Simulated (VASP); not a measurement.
# In3GaSbN (P-6m2) in VASP: relaxation of cell and atoms with PBE

Aim: the relaxation of cell and atoms of In3GaSbN with PBE.

All numbers are computed with VASP 6.6.1; they aren't measurements. Logs are shortened: lines on timing, memory, paths and dates and some standing lists are left out, and cuts for length are marked.

## (1) The cell of the first run

The structure is hexagonal, space group P-6m2 (No. 187). The conventional cell has a = 4.476 Å, b = 4.476 Å, c = 8.428 Å, α = 90.00°, β = 90.00°, γ = 120.00°. Within 2.7 Å of In (site symmetry 3m) lie 1 Ga at 2.04 Å and 1 In at 2.18 Å. In (site symmetry -6m2) has 2 In at 2.18 Å and 3 Sb at 2.58 Å and 3 N at 2.58 Å within 2.9 Å. Within 2.7 Å of Ga (site symmetry -6m2) lie 2 In at 2.04 Å. Sb (site symmetry -6m2) has 3 N at 2.58 Å and 9 In at 2.58 to 3.38 Å within 3.4 Å. N (site symmetry -6m2) has 3 Sb at 2.58 Å and 9 In at 2.58 to 3.38 Å within 3.4 Å.

The cell was generated, and may not be a known phase.

## (2) Relaxation of cell and atoms, PBE

Input file INCAR:

```
  ALGO = Normal
  EDIFF = 1E-7
  EDIFFG = -0.04
  ENCUT = 700
  GGA = PE
  GGA_COMPAT = False
  IBRION = 2
  ISIF = 3
  ISMEAR = 0
  LASPH = True
  LCHARG = False
  LREAL = False
  LWAVE = False
  NELM = 120
  NELMIN = 4
  NSW = 90
  PREC = Accurate
  SIGMA = 0.1
```

Input file KPOINTS:

```
k-points
0
Gamma
  6 6 2
```

Input file POSCAR:

```
In3GaSbN
1.0
    4.4764831000      0.0000000000      0.0000000000
   -2.2382415500      3.8767480900      0.0000000000
    0.0000000000      0.0000000000      8.4284537700
In Ga Sb N
3 1 1 1
Direct
    0.6666666700      0.3333333300      0.2581529600
    0.6666666700      0.3333333300      0.7418470400
    0.6666666700      0.3333333300      0.0000000000
    0.6666666700      0.3333333300      0.5000000000
    0.0000000000      0.0000000000      0.0000000000
    0.3333333300      0.6666666700      0.0000000000
```

Potentials or basis: VASP PAW PBE potentials, release 64 (In_d, Ga_d, Sb_d_GW, N).

Command:

```sh
> cat potpaw_PBE.64/In_d/POTCAR potpaw_PBE.64/Ga_d/POTCAR potpaw_PBE.64/Sb_d_GW/POTCAR potpaw_PBE.64/N/POTCAR > POTCAR
> mpirun -np 1 vasp_std > vasp.out
```

OUTCAR:

```text
EDIFF = 1E-7
   EDIFFG = -0.04
   ENCUT = 700
   GGA = PE
   IBRION = 2
   ISIF = 3
   ISMEAR = 0
   LASPH = True
   LREAL = False
   NELM = 120
   NELMIN = 4
   NSW = 90
   PREC = Accurate

 ion  position               nearest neighbor table
   1  0.667  0.333  0.258-   4 2.04   3 2.18   5 3.38   5 3.38   5 3.38
   2  0.667  0.333  0.742-   4 2.04   3 2.18   5 3.38   5 3.38   5 3.38
   3  0.667  0.333  0.000-   1 2.18   2 2.18   6 2.58   5 2.58   6 2.58   5 2.58   5 2.58   6 2.58

   4  0.667  0.333  0.500-   1 2.04   2 2.04
   5  0.000  0.000  0.000-   3 2.58   6 2.58   3 2.58   6 2.58   3 2.58   6 2.58   1 3.38   2 3.38
                             1 3.38   2 3.38   1 3.38   2 3.38
   6  0.333  0.667  0.000-   5 2.58   3 2.58   3 2.58   5 2.58   5 2.58   3 2.58

  LATTYP: Found a hexagonal cell.
 ALAT       =     4.4764831000
 C/A-ratio  =     1.8828293510

  Lattice vectors:

 A1 = (   4.4764831000,   0.0000000000,   0.0000000000)
 A2 = (  -2.2382415500,   3.8767480900,   0.0000000000)
 A3 = (   0.0000000000,   0.0000000000,   8.4284537700)

Analysis of symmetry for initial positions (statically):
=====================================================================
 Subroutine PRICEL returns:
 Original cell was already a primitive cell.

 Routine SETGRP: Setting up the symmetry group for a
 hexagonal supercell.

 Subroutine GETGRP returns: Found 12 space group operations
 (whereof 12 operations were pure point group operations)
 out of a pool of 24 trial point group operations.

The static configuration has the point symmetry D_3h.

Analysis of symmetry for dynamics (positions and initial velocities):
=====================================================================
 Subroutine PRICEL returns:
 Original cell was already a primitive cell.

 Routine SETGRP: Setting up the symmetry group for a
 hexagonal supercell.

 Subroutine GETGRP returns: Found 12 space group operations
 (whereof 12 operations were pure point group operations)
 out of a pool of 24 trial point group operations.

The dynamic configuration has the point symmetry D_3h.

 Subroutine INISYM returns: Found 12 space group operations
 (whereof 12 operations are pure point group operations),
 and found     1 'primitive' translations

----------------------------------------------------------------------------------------

                                     Primitive cell

  volume of cell :     146.2690

  direct lattice vectors                    reciprocal lattice vectors
     4.476483100  0.000000000  0.000000000     0.223389652  0.128974075  0.000000000
    -2.238241550  3.876748090  0.000000000     0.000000000  0.257948151  0.000000000
     0.000000000  0.000000000  8.428453770     0.000000000  0.000000000  0.118645724

  length of vectors
     4.476483100  4.476483105  8.428453770     0.257948151  0.257948151  0.118645724

  position of ions in fractional coordinates (direct lattice)
     0.666666670  0.333333330  0.258152960
     0.666666670  0.333333330  0.741847040
     0.666666670  0.333333330  0.000000000
     0.666666670  0.333333330  0.500000000
     0.000000000  0.000000000  0.000000000
     0.333333330  0.666666670  0.000000000

  ion indices of the primitive-cell ions
   primitive index   ion index
                 1           1
                 2           2
                 3           3
                 4           4
                 5           5
                 6           6

----------------------------------------------------------------------------------------

 KPOINTS: k-points

Automatic generation of k-mesh.
 Grid dimensions read from file:
 generate k-points for:    6    6    2

 Generating k-lattice:

  Cartesian coordinates                     Fractional coordinates (reciprocal lattice)
     0.037231609  0.021495679  0.000000000     0.166666667  0.000000000  0.000000000
     0.000000000  0.042991358  0.000000000     0.000000000  0.166666667  0.000000000
     0.000000000  0.000000000  0.059322862     0.000000000  0.000000000  0.500000000

  Length of vectors
     0.042991358  0.042991358  0.059322862

  Shift w.r.t. Gamma in fractional coordinates (k-lattice)
     0.000000000  0.000000000  0.000000000

 Subroutine IBZKPT returns following result:
 ===========================================

 Found     14 irreducible k-points:

 Following reciprocal coordinates:
            Coordinates               Weight
  0.000000  0.000000  0.000000      1.000000
  0.166667  0.000000  0.000000      6.000000
  0.333333  0.000000  0.000000      6.000000
  0.500000  0.000000  0.000000      3.000000
  0.166667  0.166667  0.000000      6.000000
  0.333333  0.166667  0.000000     12.000000
  0.333333  0.333333  0.000000      2.000000
  0.000000  0.000000  0.500000      1.000000
  0.166667  0.000000  0.500000      6.000000
  0.333333  0.000000  0.500000      6.000000
  0.500000  0.000000  0.500000      3.000000
  0.166667  0.166667  0.500000      6.000000
  0.333333  0.166667  0.500000     12.000000
  0.333333  0.333333  0.500000      2.000000
   k-points           NKPTS =     14   k-points in BZ     NKDIM =     14   number of bands    NBANDS=     43
   number of dos      NEDOS =    301   number of ions     NIONS =      6
   total plane-waves  NPLWV = 128000
   dimension x,y,z NGX =    40 NGY =   40 NGZ =   80
   dimension x,y,z NGXF=    80 NGYF=   80 NGZF=  160
   ions per type =               3   1   1   1
   NGX,Y,Z   is equivalent  to a cutoff of  14.86, 14.86, 15.78 a.u.
   NGXF,Y,Z  is equivalent  to a cutoff of  29.71, 29.71, 31.56 a.u.
 SYSTEM =  unknown system
   PREC   = accura    normal or accurate (medium, high low for compatibility)
   ISTART =      0    job   : 0-new  1-cont  2-samecut
   ICHARG =      2    charge: 1-file 2-atom 10-const
   ISPIN  =      1    spin polarized calculation?
   LNONCOLLINEAR =      F non collinear calculations
   LSORBIT =      F    spin-orbit coupling
   LASPH  =      T    aspherical Exc in radial PAW
   ENCUT  =  700.0 eV  51.45 Ry    7.17 a.u.   9.66  9.66 18.18*2*pi/ulx,y,z
   NELM   =    120;   NELMIN=  4; NELMDL= -5     # of ELM steps
   EDIFF  = 0.1E-06   stopping-criterion for ELM
   LREAL  =      F    real-space projection
   EDIFFG = -.4E-01   stopping-criterion for IOM
   NSW    =     90    number of steps for IOM
   IBRION =      2    ionic relax: 0-MD 1-quasi-New 2-CG
   NFREE  =      1    steps in history (QN), initial steepest desc. (CG)
   ISIF   =      3    stress and relaxation
   ISYM   =      2    0-nonsym 1-usesym 2-fastsym
   POTIM  = 0.5000    time-step for ionic-motion
   TEBEG  =    0.0;   TEEND  =   0.0 temperature during run
   PSTRESS=    0.0 pullay stress
   NELECT =      72.0000    total number of electrons
   NUPDOWN=      -1.0000    fix difference up-down
   EMIN   =  10.00;   EMAX   =-10.00  energy-range for DOS
   EFERMI =   0.00;   METHOD = LEGACY
   ISMEAR =     0;   SIGMA  =   0.10  broadening in eV -4-tet -1-fermi 0-gaus
   EFERMI_NEDOS =   21; number of points for ismear=-14 and -15
   IALGO  =     38    algorithm
   IMIX   =      4    mixing-type and parameters
     AMIX     =   0.40;   BMIX     =  1.00
     AMIX_MAG =   1.60;   BMIX_MAG =  1.00
  volume/ion in A,a.u.               =      24.38       164.51
  Fermi-wavevector in a.u.,A,eV,Ry     =   1.292612  2.442682 22.733237  1.670846
  Thomas-Fermi vector in A             =   2.424309
   LORBIT       =      0    0 simple, 1 ext, 2 COOP (PROOUT), +10 PAW based schemes
   GGA     = PE    functional components
   LHFCALC =     F    Hartree Fock is set to
   AEXX    =    0.0000 exact exchange contribution
   IVDW    =     0    specifies the selected vdW correction
   LEPSILON=     F    determine dielectric tensor
   LRPA    =     F    only Hartree local field effects (RPA)
 conjugate gradient relaxation of ions
 non-spin polarized calculation
 Gauss-broadening in eV      SIGMA  =   0.10
  energy-cutoff  :      700.00
  volume of cell :      146.27
 maximum number of plane-waves:      6192
 NGX is ok and might be reduce to    40

--------------------------------------- Ionic step        1  -------------------------------------------

 number of electron      71.9999996 magnetization

 Free energy of the ion-electron system (eV)
  ---------------------------------------------------
  ext. energy  EPLUGINS =         0.00000000
  ---------------------------------------------------
  free energy    TOTEN  =        -7.01426329 eV

  energy without entropy =       -6.99545950  energy(sigma->0) =       -7.00486139

 E-fermi :   5.5813     XC(G=0):  -9.5197

 val. band max:        5.5773041433   @ k =   0.5000   0.0000   0.5000
 cond. band min:       5.5897059355   @ k =   0.3333   0.0000   0.0000
 fundamental gap:      0.0124017922
 Fermi energy:         5.5813476600

 k-point     1 :       0.0000    0.0000    0.0000
  band No.  band energies     occupation
      1     -24.1304      2.00000
      2     -24.1304      2.00000
      3     -23.9994      2.00000
      4     -23.9994      2.00000
      5     -23.9964      2.00000
      6     -13.0364      2.00000
[... 746 lines left out ...]
  FREE ENERGIE OF THE ION-ELECTRON SYSTEM (eV)
  ---------------------------------------------------
  free  energy   TOTEN  =       -16.2983676240 eV

  energy  without entropy=      -16.2808573862  energy(sigma->0) =      -16.28961251

[... ionic steps 4 to 7 ...]

--------------------------------------- Ionic step        8  -------------------------------------------

 number of electron      71.9999999 magnetization

------------------------ aborting loop because EDIFF is reached ----------------------------------------

  FORCE on cell =-STRESS in cart. coord.  units (eV):
  Direction    XX          YY          ZZ          XY          YZ          ZX
  --------------------------------------------------------------------------------------
  -------------------------------------------------------------------------------------
  Total       -0.1643767     -0.1643767      0.0897967      0.0000000      0.0000000      0.0000000
  in kB       -1.1942197     -1.1942197      0.6523854      0.0000000      0.0000000      0.0000000
  external PRESSURE =      -0.5786847 kB  Pullay stress =       0.0000000 kB
[... 65 lines left out ...]
  energy  without entropy=      -16.3265088399  energy(sigma->0) =      -16.33611936

--------------------------------------- Ionic step       10  -------------------------------------------

 number of electron      72.0000014 magnetization

 Free energy of the ion-electron system (eV)
  ---------------------------------------------------
  ext. energy  EPLUGINS =         0.00000000
  ---------------------------------------------------
  free energy    TOTEN  =       -16.34915767 eV

  energy without entropy =      -16.32920373  energy(sigma->0) =      -16.33918070

 E-fermi :   2.5450     XC(G=0):  -7.8749

 val. band max:        2.5336927411   @ k =   0.1667   0.1667   0.0000
 cond. band min:       2.5526078312   @ k =   0.5000   0.0000   0.5000
 fundamental gap:      0.0189150901
 Fermi energy:         2.5450037058

 k-point     1 :       0.0000    0.0000    0.0000
  band No.  band energies     occupation
      1     -26.6176      2.00000
      2     -26.6176      2.00000
      3     -26.5482      2.00000
      4     -26.5482      2.00000
      5     -26.5469      2.00000
      6     -12.8038      2.00000
[... 666 lines left out ...]
  FREE ENERGIE OF THE ION-ELECTRON SYSTEM (eV)
  ---------------------------------------------------
  free  energy   TOTEN  =       -16.3491576704 eV

  energy  without entropy=      -16.3292037327  energy(sigma->0) =      -16.33918070

 reached required accuracy - stopping structural energy minimisation
```

Wall time 18 min (1 thread of Intel Xeon 6975P-C (Granite Rapids), shared host); peak memory 0.5 GiB.

Results:

```yaml
Free_energy: -16.3492 eV
Relaxed_volume: 36.74 Å³/atom
Relaxed_cell: a = 4.727 Å, b = 4.727 Å, c = 11.393 Å, α = 90.00°, β = 90.00°, γ = 120.00°
Space_group_after_relaxing_to_0.1_Å: P-6m2 (No. 187)
Energy_gained_by_relaxing: 1555.8 meV/atom
Ionic_steps: 10
Pressure_after_relaxing: 0.0 GPa
Largest_force_after_relaxing: 0.003 eV/Å
Band_gap_on_the_k_mesh: zero (bands 36 and 37 overlap by 0.67 eV)
```

Forces in eV/Å, atoms in the order of the input:
```
In   0.000  0.000 -0.003
In   0.000  0.000  0.003
In   0.000  0.000  0.000
Ga   0.000  0.000  0.000
Sb   0.000  0.000  0.000
N    0.000  0.000  0.000
```

Step by step:
| step | energy change (eV) | largest force (eV/Å) | pressure (GPa) | volume (Å³) |
| --- | --- | --- | --- | --- |
| 1 | 0.0000 | 0.3681 | 39.62 | 146.27 |
| 2 | -7.7843 | 0.0596 | -3.17 | 292.87 |
| 3 | -9.2841 | 0.2496 | 1.31 | 210.30 |
| 4 | -9.2859 | 0.2131 | -0.09 | 222.13 |
| 5 | -9.3053 | 0.2297 | 0.53 | 216.34 |
| 6 | -9.3044 | 0.2342 | 0.70 | 214.84 |
| 7 | -9.3259 | 0.2014 | 0.16 | 218.76 |
| 8 | -9.3282 | 0.1858 | -0.06 | 220.53 |
| 9 | -9.3315 | 0.1332 | -0.05 | 220.51 |
| 10 | -9.3349 | 0.0030 | -0.01 | 220.45 |

Final structure:
```cif
data_structure
_symmetry_space_group_name_H-M 'P 1'
_symmetry_Int_Tables_number 1
_cell_length_a 4.7267
_cell_length_b 4.7267
_cell_length_c 11.3935
_cell_angle_alpha 90.000
_cell_angle_beta 90.000
_cell_angle_gamma 120.000
_cell_volume 220.45
loop_
_atom_site_label
_atom_site_type_symbol
_atom_site_fract_x
_atom_site_fract_y
_atom_site_fract_z
_atom_site_occupancy
In1 In 0.66667 0.33333 0.25534 1
In2 In 0.66667 0.33333 0.74466 1
In3 In 0.66667 0.33333 0.00000 1
Ga1 Ga 0.66667 0.33333 0.50000 1
Sb1 Sb 0.00000 0.00000 0.00000 1
N1 N 0.33333 0.66667 0.00000 1
```

Levels at points of the mesh, in eV from the Fermi level:
```
           k point  band 34  band 35  band 36  band 37  band 38  band 39
(0.00, 0.00, 0.00)    -1.22    -1.22    -0.90     0.05     1.49     1.98
(0.50, 0.00, 0.00)    -1.52    -1.02    -0.03     0.28     1.12     1.12
(0.00, 0.00, 0.50)    -1.45    -1.21    -1.21     0.74     1.06     1.87
(0.50, 0.00, 0.50)    -0.64    -0.28    -0.14     0.01     1.13     1.19
```

Caveat: the k points lie up to 0.28 Å⁻¹ apart in the final cell, too coarse for converged energies and pressures of a metal; the volume moved by over 15 % at a fixed basis, so the end points are rough; semilocal functionals underestimate gaps, and a narrow one can read as zero; spin-orbit coupling is left out, which moves the levels of the heavy elements.
